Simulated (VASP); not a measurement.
A run of VASP 6.6.1:

INCAR

```
PREC = Accurate
ENCUT = 400
EDIFF = 1E-6
ISMEAR = -1
SIGMA = 0.02
LREAL = F
LASPH = T
NELM = 120
ALGO = Normal
ISIF = 2
LWAVE = F
LCHARG = T
GGA = PS
LELF = T
LVHAR = T
NBANDS = 66
GGA_COMPAT = F
```

File KPOINTS:

```
regular mesh
0
Gamma
  1 1 1
```

POSCAR

```
HCl
1.0
    8.1971830000      0.0000000000      0.0000000000
    0.0000000000      8.1971830000      0.0000000000
    0.0000000000      0.0000000000      8.1971830000
Cl H
12 12
Direct
    0.9866194277      0.1703146069      0.1539431290
    0.5963512099      0.1973116862      0.5633154707
    0.6547981178      0.6025972581      0.6039269832
    0.8364458863      0.7336544762      0.3143884918
    0.8233682230      0.9528639290      0.9313931384
    0.1337654655      0.3700173584      0.7598098030
    0.2414731988      0.7244683936     -0.1038527504
    0.4108118606      0.1254211355      0.0166520621
    0.7431333423      0.4284398677      1.0195697717
    0.0872982828     -0.0442713064      0.5737336839
    0.4564128921      0.8113275012      0.2760094535
    0.4082378056      0.4473732013      0.2160864287
    0.9730415925      0.2961749177      0.2485853982
    0.6575063653      0.0918120286      0.4569008646
    0.6313388392      0.5440283571      0.7486840296
    0.8071431369      0.6193347154      0.1936030951
    0.7086580841      1.0451273322      0.9871805961
    0.0649613410      0.2937960516      0.6557496642
    0.2778759484      0.9017122102     -0.0828333343
    0.3102773233      0.1663254316     -0.0936297262
    0.5906419315      0.4805553322      1.1330965772
   -0.0012199313      0.0711219940      0.4956824802
    0.5829685637      0.7383634109      0.3397508632
    0.4559737168      0.6178098012      0.1706927856
```

Potentials or basis: VASP PAW PBE potentials, release 64 (Cl, H).

The run is started by

```sh
$ cat potpaw_PBE.64/Cl/POTCAR potpaw_PBE.64/H/POTCAR > POTCAR
$ mpirun -np 1 vasp_gam > vasp.out
```

Hardware: 1 thread of Intel(R) Xeon(R) Processor (Emerald Rapids), on a shared host.

Problem. How long does it take, and how much memory?

Solution. Wall time 62 s on 1 thread of Intel(R) Xeon(R) Processor (Emerald Rapids), on a shared host, peak memory 0.37 GiB. Counts: scf iterations 18, k points 1.
